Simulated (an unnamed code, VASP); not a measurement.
**Two plane-wave programs on Be2AlI**

```
Be Al I
1.0
     4.76492    0.00000    0.00000
    -2.38246    4.12654    0.00000
     0.00000    0.00000    4.70385
Be Al I
2 1 1
Direct
  0.33333 0.66667 0.50000
  0.66667 0.33333 0.50000
  0.00000 0.00000 0.00000
  0.00000 0.00000 0.50000
```

Alike in both runs: task relaxation of cell and atoms; functional PBE; k mesh 6 × 6 × 4; occupations gaussian, width 0.1 eV; no spin polarisation.

|  | VASP | unnamed code |
| --- | --- | --- |
| version | VASP 6.6.1 | unnamed code |
| potentials or method | VASP PAW PBE potentials, release 64 (Be, Al, I), cutoff 600 eV | scalar-relativistic, plane waves, PAW |
| valence electrons in the cell | 14 | 24 |

The unnamed code gave:

- gap on the k mesh at the Fermi level, each at its own relaxed structure (eV): none
- relaxed volume (Å³/atom): 27.91
- relaxed cell length with the largest relative difference (Å): 6.234

Question: Estimate VASP's values.

Answer: gap on the k mesh at the Fermi level, each at its own relaxed structure (eV): none; relaxed volume (Å³/atom): 27.92; relaxed cell length with the largest relative difference (Å): 6.230.

A gap of «none» marks a metal or a gap that the smearing closes. VASP's potentials hold 14 valence electrons a cell and the unnamed code's 24, so a difference there can come from the potentials and not from the codes.

Neither program's run includes spin-orbit coupling. Noted on VASP's run: the volume moved by over 15 %.

Time and hardware:

|  | VASP | unnamed code |
| --- | --- | --- |
| wall time | not given | 62 s |
| run on | 1 core | 1 thread |
| processor | AMD EPYC 9R45 (Zen 5) | Arm Neoverse N1 |
| launch command | `mpirun -np 1 vasp_std > vasp.out` | `dft run input.yaml --threads 1 --pin off --max-ram 2048MiB --backend cpu --events-out ev --progress --plain --runs-dir out` |

Each time is that of a single run on a host shared with other jobs, which can slow it. The unnamed code's time covers its whole relaxation, of 12 steps. The unnamed code was a development build.
